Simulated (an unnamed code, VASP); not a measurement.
## ZnSe in VASP and in the unnamed code

INCAR

```
SYSTEM = ZnSe
ALGO = Normal
DIPOL = 0.5 0.5 0.376
EDIFF = 1E-6
ENCUT = 400
GGA = PE
GGA_COMPAT = .False.
IDIPOL = 3
ISIF = 2
ISMEAR = 0
IVDW = 12
LASPH = .True.
LCHARG = .True.
LDIPOL = .True.
LELF = .True.
LREAL = .False.
LVACPOTAV = .True.
LVHAR = .True.
LWAVE = .False.
NBANDS = 26
NELM = 120
NELMDL = -8
PREC = Accurate
SIGMA = 0.05
```

KPOINTS

```
k-points
0
Gamma
  9 9 1
  0 0 0
```

Contents of POSCAR:

```
ZnSe
1.0
    4.0653986878      0.0000000000      0.0000000000
   -2.0326993439      3.5207385402      0.0000000000
    0.0000000000      0.0000000000     18.0124955891
Zn Se
2 2
Direct
    0.3333333333      0.6666666667      0.2640526834
    0.6666666667      0.5555555556      0.5031227097
    0.6666666667      0.3333333333      0.2498265705
    0.3333333333      0.8888888889      0.4888965969
```

Input for the unnamed code:

```yaml
crystal:
  lattice:
    - [4.0653986878, 0.0, 0.0]
    - [-2.0326993439, 3.5207385402, 0.0]
    - [0.0, 0.0, 18.0124955891]
  atoms:
    - { symbol: Zn, position: [0.3333333333, 0.6666666667, 0.2640526834] }
    - { symbol: Se, position: [0.6666666667, 0.3333333333, 0.2498265705] }
    - { symbol: Zn, position: [0.6666666667, 0.5555555556, 0.5031227097] }
    - { symbol: Se, position: [0.3333333333, 0.8888888889, 0.4888965969] }
basis:
  ecutwfc: 420
kpoints:
  mp_grid: { grid: [9, 9, 1] }
hamiltonian:
  xc: pbe
  pseudopotentials: { kind: paw, paw: { folder: soft_1 } }
  dispersion: d3bj
scf:
  occupations: { method: gaussian, width: 0.05 }
output:
  forces: true
  eigenvalues: true
efield:
  axis: 3
  dipole_correction: true
  ramp_width: 0.04
```

Alike in both runs: task single point; functional PBE; dispersion D3(BJ); k mesh 9 × 9 × 1; occupations gaussian, width 0.05 eV; no spin polarisation.

|  | VASP | unnamed code |
| --- | --- | --- |
| version | VASP 6.6.1 | unnamed code |
| potentials or method | VASP PAW PBE potentials, release 64 (Zn, Se) | scalar-relativistic, plane waves, PAW |
| plane-wave cutoff (eV) | 400 | 420 |
| valence electrons in the cell | 36 | 56 |

```csv
,VASP,unnamed code,unnamed code less VASP
gap on the k mesh at the Fermi level (eV),1.28,1.28,-0.002
least direct gap on the mesh (eV),1.28,1.28,-0.002
rms of the force components (eV/Å),0.042,0.041,-0.0013
```

VASP's potentials hold 36 valence electrons a cell and the unnamed code's 56, so a difference there can come from the potentials and not from the codes.

Cost of the runs:

- unnamed code: 51 s of wall time on 1 thread of an Arm Neoverse V1, started by `dft run input.yaml --threads 1 --pin off --max-ram 3072MiB --backend cpu --events-out ev --progress --plain --runs-dir out`.

Each time is that of a single run on a shared host, so it is rough. A time includes anything else that the run computed. The unnamed code was a development build. These times show the scale of the cost.
